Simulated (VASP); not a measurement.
# InSb in VASP: further runs

Runs on InSb. Level: PBE+D3(BJ). Tasks: single point.

All numbers are computed with VASP 6.6.1; they aren't measurements. Logs are shortened: lines on timing, memory, paths and dates and some standing lists are left out, and cuts for length are marked.

**1. The cell of the first run**

The cell holds a slab with vacuum, 4 atoms: a = 4.645 Å, b = 4.645 Å, c = 19.049 Å, α = 90.00°, β = 90.00°, γ = 120.00°.

**2. Single point, PBE+D3(BJ) (layers slid over each other)**

The input, INCAR:

```
SYSTEM = InSb
ALGO = Normal
DIPOL = 0.5 0.5 0.377
EDIFF = 1E-6
ENCUT = 400
GGA = PE
GGA_COMPAT = .False.
IDIPOL = 3
ISIF = 2
ISMEAR = 0
IVDW = 12
LASPH = .True.
LCHARG = .False.
LDIPOL = .True.
LREAL = .False.
LWAVE = .False.
NBANDS = 26
NELM = 120
NELMDL = -8
PREC = Accurate
SIGMA = 0.05
```

The input, KPOINTS:

```
k-points
0
Gamma
  6 6 1
  0 0 0
```

The input, POSCAR:

```
InSb
1.0
    4.6453220953      0.0000000000      0.0000000000
   -2.3226610477      4.0229669433      0.0000000000
    0.0000000000      0.0000000000     19.0491157136
In Sb
2 2
Direct
    0.3333333333      0.6666666667      0.2768925307
    0.4444444444      1.1111111111      0.5170379487
    0.6666666667      0.3333333333      0.2362314381
    0.7777777778      0.7777777778      0.4763768562
```

Potentials or basis: VASP PAW PBE potentials, release 64 (In_d, Sb).

The run is started by

```sh
cat potpaw_PBE.64/In_d/POTCAR potpaw_PBE.64/Sb/POTCAR > POTCAR
mpirun -np 1 vasp_std > vasp.out
```

OUTCAR:

```text
SYSTEM = InSb
   EDIFF = 1E-6
   ENCUT = 400
   GGA = PE
   ISIF = 2
   ISMEAR = 0
   IVDW = 12
   LASPH = .True.
   LREAL = .False.
   NELM = 120
   NELMDL = -8
   PREC = Accurate
 IVDW          = 12

 ion  position               nearest neighbor table
   1  0.333  0.667  0.277-   3 2.79   3 2.79   3 2.79
   2  0.444  0.111  0.517-   4 2.79   4 2.79   4 2.79
   3  0.667  0.333  0.236-   1 2.79   1 2.79   1 2.79
   4  0.778  0.778  0.476-   2 2.79   2 2.79   2 2.79

  LATTYP: Found a hexagonal cell.
 ALAT       =     4.6453220953
 C/A-ratio  =     4.1007093422

  Lattice vectors:

 A1 = (   4.6453220953,   0.0000000000,   0.0000000000)
 A2 = (  -2.3226610477,   4.0229669433,   0.0000000000)
 A3 = (   0.0000000000,   0.0000000000,  19.0491157136)

Analysis of symmetry for initial positions (statically):
=====================================================================
 Subroutine PRICEL returns:
 Original cell was already a primitive cell.

 Routine SETGRP: Setting up the symmetry group for a
 hexagonal supercell.

 Subroutine GETGRP returns: Found  1 space group operations
 (whereof  1 operations were pure point group operations)
 out of a pool of 24 trial point group operations.

The static configuration has the point symmetry C_1 .

Analysis of symmetry for dynamics (positions and initial velocities):
=====================================================================
 Subroutine PRICEL returns:
 Original cell was already a primitive cell.

 Routine SETGRP: Setting up the symmetry group for a
 hexagonal supercell.

 Subroutine GETGRP returns: Found  1 space group operations
 (whereof  1 operations were pure point group operations)
 out of a pool of 24 trial point group operations.

The dynamic configuration has the point symmetry C_1 .

 Subroutine INISYM returns: Found  1 space group operations
 (whereof  1 operations are pure point group operations),
 and found     1 'primitive' translations

----------------------------------------------------------------------------------------

                                     Primitive cell

  volume of cell :     355.9894

  direct lattice vectors                    reciprocal lattice vectors
     4.645322095  0.000000000  0.000000000     0.215270326  0.124286380  0.000000000
    -2.322661048  4.022966943  0.000000000     0.000000000  0.248572761  0.000000000
     0.000000000  0.000000000 19.049115714     0.000000000  0.000000000  0.052495875
[... 87 lines left out ...]
   IBRION =     -1    ionic relax: 0-MD 1-quasi-New 2-CG
   NFREE  =      0    steps in history (QN), initial steepest desc. (CG)
   ISIF   =      2    stress and relaxation
   ISYM   =      2    0-nonsym 1-usesym 2-fastsym
   POTIM  = 0.5000    time-step for ionic-motion
   TEBEG  =    0.0;   TEEND  =   0.0 temperature during run
   PSTRESS=    0.0 pullay stress
   NELECT =      36.0000    total number of electrons
   NUPDOWN=      -1.0000    fix difference up-down
   EMIN   =  10.00;   EMAX   =-10.00  energy-range for DOS
   EFERMI =   0.00;   METHOD = LEGACY
   ISMEAR =     0;   SIGMA  =   0.05  broadening in eV -4-tet -1-fermi 0-gaus
   EFERMI_NEDOS =   21; number of points for ismear=-14 and -15
   IALGO  =     38    algorithm
   IMIX   =      4    mixing-type and parameters
     AMIX     =   0.40;   BMIX     =  1.00
     AMIX_MAG =   1.60;   BMIX_MAG =  1.00
  volume/ion in A,a.u.               =      89.00       600.58
  Fermi-wavevector in a.u.,A,eV,Ry     =   0.762717  1.441326  7.915011  0.581737
  Thomas-Fermi vector in A             =   1.862240
   LORBIT       =      0    0 simple, 1 ext, 2 COOP (PROOUT), +10 PAW based schemes
   GGA     = PE    functional components
   LHFCALC =     F    Hartree Fock is set to
   AEXX    =    0.0000 exact exchange contribution
   IVDW    =    12    specifies the selected vdW correction
   LEPSILON=     F    determine dielectric tensor
   LRPA    =     F    only Hartree local field effects (RPA)
 non-spin polarized calculation
 Gauss-broadening in eV      SIGMA  =   0.05
  energy-cutoff  :      400.00
  volume of cell :      355.99
 maximum number of plane-waves:      6493
   NGX = 15   NGY = 15   NGZ = 63

 number of electron      36.0000008 magnetization

 dipolmoment           0.000000      0.000000     -0.128818 electrons x Angstroem

 Free energy of the ion-electron system (eV)
  ---------------------------------------------------
  ext. energy  EPLUGINS =         0.00000000
  ---------------------------------------------------
  free energy    TOTEN  =       -12.41859060 eV

  energy without entropy =      -12.41857004  energy(sigma->0) =      -12.41858032

 E-fermi :  -0.8000     XC(G=0):  -4.1652

 val. band max:       -0.9105320653   @ k =   0.0000   0.0000   0.0000
 cond. band min:      -0.6955646329   @ k =   0.0000   0.0000   0.0000
 fundamental gap:      0.2149674324
 Fermi energy:        -0.7999983644

 k-point     1 :       0.0000    0.0000    0.0000
  band No.  band energies     occupation
      1     -15.7017      2.00000
      2     -15.6393      2.00000
      3     -15.6384      2.00000
      4     -15.5659      2.00000
      5     -15.5636      2.00000
      6     -15.1354      2.00000
[... 569 lines left out ...]
     25       4.4147      0.00000
     26       4.7433      0.00000

------------------------ aborting loop because EDIFF is reached ----------------------------------------

 vacuum level on the upper side and lower side of the slab       (xc-potential included)        -0.607         0.536

 Edisp (eV)   -0.78051

 E8    (eV) :    -0.3865

  FORCE on cell =-STRESS in cart. coord.  units (eV):
  Direction    XX          YY          ZZ          XY          YZ          ZX
  --------------------------------------------------------------------------------------
  -------------------------------------------------------------------------------------
  Total      -0.22483    -0.04418    -0.72104    -0.06640     0.06703    -0.17439
  in kB      -1.01190    -0.19886    -3.24515    -0.29886     0.30170    -0.78485
  external pressure =       -1.49 kB  Pullay stress =        0.00 kB

 VOLUME and BASIS-vectors are now :
 -----------------------------------------------------------------------------
  energy-cutoff  :      400.00
  volume of cell :      355.99
      direct lattice vectors                 reciprocal lattice vectors
     4.645322095  0.000000000  0.000000000     0.215270326  0.124286380  0.000000000
    -2.322661048  4.022966943  0.000000000     0.000000000  0.248572761  0.000000000
     0.000000000  0.000000000 19.049115714     0.000000000  0.000000000  0.052495875

 POSITION                                       TOTAL-FORCE (eV/Angst)
 -----------------------------------------------------------------------------------
     -0.00000      2.68198      5.27456         0.026142      0.020548      0.174697
      1.80651      0.44700      9.84912         0.027201     -0.003598     -0.000972
      2.32266      1.34099      4.50000         0.021136     -0.032434      0.002705
      1.80651      3.12897      9.07456        -0.074479      0.015484     -0.176430
 -----------------------------------------------------------------------------------
    total drift:                                0.000577      0.000905     -0.000378

  FREE ENERGIE OF THE ION-ELECTRON SYSTEM (eV)
  ---------------------------------------------------
  free  energy   TOTEN  =       -13.1990998365 eV

  energy  without entropy=      -13.1990792725  energy(sigma->0) =      -13.19908955

 vacuum level on the upper side and lower side of the slab         2.959         4.201
```

stdout:

```text
POSCAR found type information on POSCAR InSb
 POSCAR found :  2 types and       4 ions
 scaLAPACK will be used
 LDA part: xc-table for (Slater+PW92), standard interpolation
 POSCAR, INCAR and KPOINTS ok, starting setup
 FFT: planning ... GRIDC
 FFT: planning ... GRID_SOFT
 FFT: planning ... GRID
 WAVECAR not read
 entering main loop
```

It took 1.9 min on 1 thread of AMD EPYC 9R45 (Zen 5), shared host; peak memory 0.36 GiB.

Results:

| Item | Value |
| --- | --- |
| Free energy | -13.1991 eV |
| Largest force | 0.192 eV/Å |
| Band gap on the k mesh | 0.21 eV |
| Dispersion energy per atom | -0.195 eV |

Forces on the atoms (eV/Å):
```
In   0.026  0.021  0.175
In   0.027 -0.004 -0.001
Sb   0.021 -0.032  0.003
Sb  -0.074  0.015 -0.176
```

Caveat: the cell differs from its parent crystal (layers slid over each other); spin-orbit coupling is left out, which moves the levels of the heavy elements.

**3. Single point, PBE+D3(BJ)**

The input, INCAR:

```
ALGO     = Normal         # electronic algorithm
DIPOL    = 0.5 0.5 0.377
EDIFF    = 1E-6           # SCF threshold, eV
ENCUT    = 400            # plane-wave cutoff, eV
GGA      = PE             # functional
GGA_COMPAT= False        
IDIPOL   = 3            
ISIF     = 2              # what is computed and relaxed
ISMEAR   = -1             # smearing method
IVDW     = 12             # dispersion correction
LASPH    = True           # aspherical terms in the spheres
LCHARG   = True           # write CHGCAR
LDIPOL   = True         
LELF     = True           # ELF
LREAL    = False          # projectors in reciprocal space
LVACPOTAV= True         
LVHAR    = True         
LWAVE    = False          # write WAVECAR
NBANDS   = 26             # bands
NELM     = 120            # most SCF steps
NELMDL   = -8           
PREC     = Accurate       # precision mode
SIGMA    = 0.05           # smearing width, eV
```

The input, KPOINTS:

```
k-points
0
Gamma
  6 6 1
```

The input, POSCAR:

```
InSb
1.0
    4.6453220953      0.0000000000      0.0000000000
   -2.3226610477      4.0229669433      0.0000000000
    0.0000000000      0.0000000000     19.0491157136
In Sb
2 2
Direct
    0.3333333333      0.6666666667      0.2768925307
    0.0000000000      1.4444444444      0.5170379487
    0.6666666667      0.3333333333      0.2362314381
    0.3333333333      1.1111111111      0.4763768562
```

Potentials or basis: VASP PAW PBE potentials, release 64 (In_d, Sb).

The run is started by

```sh
cat potpaw_PBE.64/In_d/POTCAR potpaw_PBE.64/Sb/POTCAR > POTCAR
mpirun -np 1 vasp_std > vasp.out
```

Run time: 99 s. Hardware: 1 thread of AMD EPYC 9R45 (Zen 5), shared host; peak memory 0.36 GiB.

It converged, with:

```
Free energy                : -13.1764 eV
Largest force              : 0.166 eV/Å
Band gap on the k mesh     : 0.27 eV
Dispersion energy per atom : -0.195 eV
```

Forces in eV/Å, atoms in the order of the input:
```
In  -0.026  0.000  0.157
In   0.005  0.026  0.011
Sb   0.045  0.051 -0.024
Sb  -0.023 -0.077 -0.145
```

Levels at points of the mesh, in eV from the valence-band top:
```csv
k point,band 15,band 16,band 17,band 18,band 19,band 20,band 21,band 22
"(0.00, 0.00, 0.00)",-0.53,-0.51,0.00,0.00,0.27,0.74,2.31,3.54
"(0.50, 0.00, 0.00)",-1.69,-1.20,-1.14,-0.53,0.83,1.20,1.90,2.50
"(0.00, 0.50, 0.00)",-1.68,-1.26,-1.12,-0.41,0.50,1.48,1.83,2.48
"(0.50, 0.50, 0.00)",-1.68,-1.30,-1.14,-0.31,0.54,1.41,1.83,2.43
```

Caveat: spin-orbit coupling is left out, which moves the levels of the heavy elements.
